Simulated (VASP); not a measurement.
# Si16O31 (a cell with a defect) in VASP: a series of runs, part 2 of 2

VASP 6.6.1. Earlier steps stand in the parts before.

**3. Single point, PBE**

File INCAR:

```
  ALGO = Normal
  EDIFF = 1E-6
  ENCUT = 520
  GGA = PE
  GGA_COMPAT = F
  ISIF = 2
  ISMEAR = -1
  LASPH = T
  LCHARG = F
  LREAL = Auto
  LWAVE = F
  NBANDS = 154
  NELM = 120
  PREC = Accurate
  SIGMA = 0.01
```

File KPOINTS:

```
k-points
0
Gamma
  1 1 1
```

File POSCAR:

```
Si16O31
1.0
   -5.0813926900      5.0813926900      7.0944098900
    5.0813926900     -5.0813926900      7.0944098900
    5.0813926900      5.0813926900     -7.0944098900
Si O
16 31
Direct
    0.0901792273      0.0846918537      0.7117840956
    0.1364970707      0.6486353090      0.2493557529
    0.6314798622      0.1064029468      0.2248173030
    0.6053760295      0.6455868560      0.7359889755
    0.4658599939      0.2022729063     -0.0528434853
    0.5170972901      0.7522907839      0.5417533475
    0.9996584840      0.2671394233      0.5137390789
    0.9947296258      0.8007753184      0.0154743010
    0.0446709443      0.2804394773      0.0360856779
   -0.0238865919      0.7066615523      0.4656410446
    0.5300728949      0.2572879352      0.5035773962
    0.5002141651      0.7333405091      0.0141464170
    0.1609812044      0.1740064721      0.3031347101
    0.1210327073      0.6430170651      0.7674275022
    0.6621533382      0.1429192107      0.7740093592
    0.6041375482      0.5731378775      0.2396471940
    0.0866627376      0.1586850201      0.8934315407
    0.0163752490      0.6551463887      0.3136484616
    0.5884532052      0.2206241249      0.3691112092
    0.5218832761      0.6888435076      0.8492086251
    0.0211811165      0.4532159215      0.6539991500
    0.0273312478      0.9940090465      0.1361633596
    0.4913899174      0.3833763209      0.1045066840
    0.6106347085      0.9476298208      0.6696056982
    0.2757767907      0.1057872716      0.7750531676
    0.3225397774      0.7248298826      0.4316161206
    0.8225066787      0.1800716812      0.3169348638
    0.8009384227      0.7137475625      0.8915801782
    0.3389879657      0.1555095265      0.3822798430
    0.3078970114      0.6836714529      0.9234951491
    0.8526326984      0.2190525568      0.9419725638
    0.7940301903      0.5892690031      0.3565386717
    0.1431445351      0.2854614242      0.2250394862
    0.1069783988      0.6819670246      0.6231557357
    0.6325636203      0.1999537760      0.6385634211
    0.5758155971      0.6405994113      0.1134568877
    0.1013191038      0.4624869198      0.0919284394
   -0.0188637915      0.8936857364      0.5624929373
    0.5540671837      0.4487731171      0.6098376349
    0.5901437135      0.9261495301      0.1768033991
    0.1370305496      0.2605923443      0.4718458396
    0.0462357968      0.7566495003      0.8731993905
    0.5632745317      0.2172553186      0.8642639465
    0.5572406440      0.6690595950      0.3858394971
    0.5266905259      0.0984272263      0.0347615331
    1.0132153740      0.1754576451      0.6116915558
    1.0985870734      0.7483377208      0.1553732506
```

Potentials or basis: VASP PAW PBE potentials, release 64 (Si, O).

Run with:

```bash
$ cat potpaw_PBE.64/Si/POTCAR potpaw_PBE.64/O/POTCAR > POTCAR
$ mpirun -np 1 vasp_gam > vasp.out
```

OUTCAR:

```text
EDIFF = 1E-6
   ENCUT = 520
   GGA = PE
   ISIF = 2
   ISMEAR = -1
   LASPH = T
   LREAL = Auto
   NELM = 120
   PREC = Accurate

 ion  position               nearest neighbor table
   1  0.090  0.085  0.712-  46 1.62  17 1.62  25 1.62  38 1.63   5 3.11  10 3.13
   2  0.136  0.649  0.249-  18 1.62  47 1.63  26 1.63  37 1.63   9 3.06
   3  0.631  0.106  0.225-  19 1.62  40 1.62  27 1.63  45 1.63   7 3.07  12 3.11   5 3.11
   4  0.605  0.646  0.736-  39 1.63  20 1.64  28 1.64   6 2.49
   5  0.466  0.202  0.947-  43 1.62  25 1.63  23 1.63  45 1.63  16 3.09   1 3.11   3 3.11  15 3.12

   6  0.517  0.752  0.542-  44 1.64  24 1.64  26 1.64   4 2.49
   7  1.000  0.267  0.514-  46 1.62  21 1.63  27 1.63  41 1.63   3 3.07  13 3.09  14 3.11
   8  0.995  0.801  0.015-  28 1.62  22 1.63  42 1.63  47 1.63  13 3.11  14 3.12
   9  0.045  0.280  0.036-  31 1.62  17 1.62  37 1.63  33 1.63   2 3.06  13 3.09
  10  0.976  0.707  0.466-  18 1.62  38 1.63  32 1.63  34 1.63  14 3.07  16 3.08   1 3.13
  11  0.530  0.257  0.504-  19 1.62  39 1.62  29 1.63  35 1.63  13 3.08
  12  0.500  0.733  0.014-  30 1.62  40 1.62  20 1.63  36 1.63   3 3.11
  13  0.161  0.174  0.303-  22 1.62  29 1.63  33 1.63  41 1.63  11 3.08   7 3.09   9 3.09   8 3.11

[... 295 lines left out ...]
      2     -19.2203      2.00000
      3     -19.2081      2.00000
      4     -19.2030      2.00000
      5     -19.0851      2.00000
      6     -18.7665      2.00000
[... 129 lines left out ...]
    136       8.1826      0.00000
    137       8.2425      0.00000
 [bands above 137 left out]

------------------------ aborting loop because EDIFF is reached ----------------------------------------

  FORCE on cell =-STRESS in cart. coord.  units (eV):
  Direction    XX          YY          ZZ          XY          YZ          ZX
  --------------------------------------------------------------------------------------
  -------------------------------------------------------------------------------------
  Total        0.5635950     -6.7439480     -1.2526249     -0.5293237      6.6881216     -0.0872827
  in kB        1.2323554    -14.7462981     -2.7389861     -1.1574177     14.6242283     -0.1908520
  external PRESSURE =      -5.4176429 kB  Pullay stress =       0.0000000 kB

 VOLUME and BASIS-vectors are now :
 -----------------------------------------------------------------------------
  energy-cutoff  :      520.00
  volume of cell :      732.73
      direct lattice vectors                 reciprocal lattice vectors
    -5.081392690  5.081392690  7.094409890     0.000000000  0.098398221  0.070478025
     5.081392690 -5.081392690  7.094409890     0.098398221  0.000000000  0.070478025
     5.081392690  5.081392690 -7.094409890     0.098398221  0.098398221  0.000000000

 POSITION                                       TOTAL-FORCE (eV/Angst)
 -----------------------------------------------------------------------------------
      3.58897      3.64474     -3.80908         0.009798     -0.021666     -0.020533
      3.86945     -1.33530      3.80102         0.017115     -0.013063      0.025065
     -1.52574      3.81051      3.63990        -0.008348     -0.013067     -0.005225
      3.94418      3.53552      3.65344        -0.019310     -0.030917      0.011878
      3.47348      6.15226     -1.97951        -0.013658     -0.018739     -0.008013
      3.94797      1.55775      5.16214         0.017058      0.049000     -0.001001
[... 39 lines left out ...]
      3.93266      2.28383     -3.00107        -0.009292      0.012321      0.016522
      4.09115     -2.51213      4.90615        -0.006264     -0.009036      0.006537
 -----------------------------------------------------------------------------------
    total drift:                                0.005270     -0.006022     -0.025256

  FREE ENERGIE OF THE ION-ELECTRON SYSTEM (eV)
  ---------------------------------------------------
  free  energy   TOTEN  =      -369.6015063387 eV

  energy  without entropy=     -369.6015063387  energy(sigma->0) =     -369.60150634
```

OSZICAR:

```text
N       E                     dE             d eps       ncg     rms          rms(c)
DAV:   1     0.227647007765E+04    0.22765E+04   -0.14684E+05   324   0.156E+03
DAV:   2    -0.217203065049E+03   -0.24937E+04   -0.24391E+04   382   0.372E+02
DAV:   3    -0.415918923354E+03   -0.19872E+03   -0.19777E+03   360   0.115E+02
DAV:   4    -0.420014258556E+03   -0.40953E+01   -0.40828E+01   368   0.178E+01
DAV:   5    -0.420111927685E+03   -0.97669E-01   -0.97588E-01   368   0.260E+00    0.566E+01
DAV:   6    -0.369495102118E+03    0.50617E+02   -0.22853E+02   344   0.364E+01    0.261E+01
DAV:   7    -0.369606097375E+03   -0.11100E+00   -0.59650E+00   392   0.564E+00    0.994E+00
DAV:   8    -0.369551956414E+03    0.54141E-01   -0.32479E-01   368   0.199E+00    0.384E+00
DAV:   9    -0.369589625835E+03   -0.37669E-01   -0.15336E-01   344   0.129E+00    0.710E-01
DAV:  10    -0.369598682134E+03   -0.90563E-02   -0.98756E-03   360   0.271E-01    0.349E-01
DAV:  11    -0.369601376807E+03   -0.26947E-02   -0.30499E-03   344   0.207E-01    0.580E-02
DAV:  12    -0.369601471999E+03   -0.95192E-04   -0.35792E-04   368   0.666E-02    0.357E-02
DAV:  13    -0.369601500864E+03   -0.28865E-04   -0.16227E-04   344   0.446E-02    0.263E-02
DAV:  14    -0.369601505786E+03   -0.49223E-05   -0.35857E-05   360   0.228E-02    0.152E-02
DAV:  15    -0.369601506442E+03   -0.65538E-06   -0.15201E-05   320   0.132E-02    0.320E-03
DAV:  16    -0.369601506339E+03    0.10298E-06   -0.11747E-06   248   0.502E-03
   1 F= -.36960151E+03 E0= -.36960151E+03  d E =-.508936E-13
```

It took 8.6 min on 1 thread of Intel Xeon 8259CL, shared host; peak memory 0.89 GiB.

Results:

| Property | Result |
| --- | --- |
| Free energy | -369.6015 eV |
| Pressure | -0.5 GPa |
| Largest force | 0.052 eV/Å |
| Band gap on the k mesh | 5.64 eV |

Forces on the atoms (eV/Å):
```
Si   0.010 -0.022 -0.021
Si   0.017 -0.013  0.025
Si  -0.008 -0.013 -0.005
Si  -0.019 -0.031  0.012
Si  -0.014 -0.019 -0.008
Si   0.017  0.049 -0.001
Si   0.010  0.005 -0.016
Si   0.015 -0.007 -0.008
Si   0.001  0.013  0.006
Si  -0.021  0.001  0.006
Si   0.014  0.011  0.023
Si  -0.008  0.004 -0.014
Si   0.017  0.002  0.008
Si   0.012  0.023 -0.005
Si  -0.007  0.008  0.016
Si   0.001  0.000 -0.002
O    0.002 -0.006  0.009
O   -0.005  0.008  0.006
O   -0.012  0.000  0.007
O    0.012  0.007  0.011
O    0.001  0.002  0.002
O    0.014  0.016  0.008
O   -0.003  0.001  0.006
O   -0.003 -0.004  0.015
O   -0.004 -0.001 -0.004
O   -0.004  0.002 -0.007
O    0.008  0.011  0.003
O   -0.009 -0.015 -0.002
O    0.003  0.008  0.006
O   -0.034 -0.003  0.011
O    0.023 -0.010  0.005
O    0.006 -0.007  0.004
O   -0.016 -0.001 -0.006
O    0.006 -0.012 -0.011
O    0.006  0.000 -0.003
O    0.000 -0.003 -0.017
O   -0.008  0.000 -0.010
O   -0.004  0.007  0.005
O   -0.036  0.000 -0.030
O    0.016 -0.006 -0.003
O    0.002 -0.012 -0.003
O   -0.004  0.005  0.009
O   -0.018 -0.002 -0.020
O    0.029  0.003 -0.027
O    0.011 -0.001 -0.003
O   -0.009  0.012  0.017
O   -0.006 -0.009  0.007
```

Levels at points of the mesh, in eV from the valence-band top:
| k point | band 122 | band 123 | band 124 | band 125 | band 126 | band 127 | band 128 | band 129 |
| --- | --- | --- | --- | --- | --- | --- | --- | --- |
| (0.00, 0.00, 0.00) | -0.15 | -0.14 | -0.03 | 0.00 | 5.64 | 6.63 | 6.70 | 7.12 |

Caveat: the k points lie up to 0.76 Å⁻¹ apart.
